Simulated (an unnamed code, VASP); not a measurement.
Mo in VASP and in the unnamed code

The input INCAR:

```
ALGO     = Normal         # electronic algorithm
EDIFF    = 1E-6           # SCF threshold, eV
ENCUT    = 520            # plane-wave cutoff, eV
GGA      = CA             # functional
ISIF     = 2              # what is computed and relaxed
ISMEAR   = -1             # smearing method
LASPH    = T              # aspherical terms in the spheres
LCHARG   = F              # write CHGCAR
LREAL    = F              # projectors in reciprocal space
LWAVE    = F              # write WAVECAR
NBANDS   = 13             # bands
NELM     = 100            # most SCF steps
PREC     = Accurate       # precision mode
SIGMA    = 0.1            # smearing width, eV
```

File KPOINTS:

```
k-points
0
Gamma
  15 15 15
```

POSCAR

```
Mo
1.0
    0.0000000000      2.0190964705      2.0190964705
    2.0190964705      0.0000000000      2.0190964705
    2.0190964705      2.0190964705      0.0000000000
Mo
1
Direct
    0.0000000000      0.0000000000      0.0000000000
```

Input for the unnamed code:

```yaml
crystal:
  lattice:
    - [0.0, 2.0190964705, 2.0190964705]
    - [2.0190964705, 0.0, 2.0190964705]
    - [2.0190964705, 2.0190964705, 0.0]
  atoms:
    - { symbol: Mo, position: [0.0, 0.0, 0.0] }
hamiltonian:
  xc: lda
  pseudopotentials:
    kind: paw
    paw:
      Mo: "pseudopotentials/Mo.paw"
basis:
  ecutwfc: 420
  fft_grid_basis: typed
kpoints:
  mp_grid: { grid: [15, 15, 15], shift: [0, 0, 0] }
magnetization:
  spin_polarized: false
scf:
  occupations: { method: fermi_dirac, width: 0.1 }
  lower_state_search: "off"
output:
  stress: true
```

Alike in both runs: task single point; functional LDA; k mesh 15 × 15 × 15; occupations fermi-dirac, width 0.1 eV; no spin polarisation.

|  | VASP | unnamed code |
| --- | --- | --- |
| version | VASP 6.6.1 | unnamed code |
| potentials or method | VASP PAW LDA potentials, release 64 (Mo_sv), cutoff 520 eV | plane waves (420 eV) with PAW, scalar-relativistic |
| valence electrons in the cell | 14 | 14 |

|  | VASP | unnamed code | unnamed code less VASP |
| --- | --- | --- | --- |
| pressure (GPa) | -16.4 | -17.3 | -0.86 |

LDA's correlation is that of Perdew and Zunger in VASP and of Perdew and Wang (1992) in the unnamed code.

Run times:

- unnamed code: 0.8 s of wall time on 2 threads of an Arm Neoverse V1.

Each run was timed once on a shared host, so it is rough. A time includes anything else that the run computed. The unnamed code was a development build.
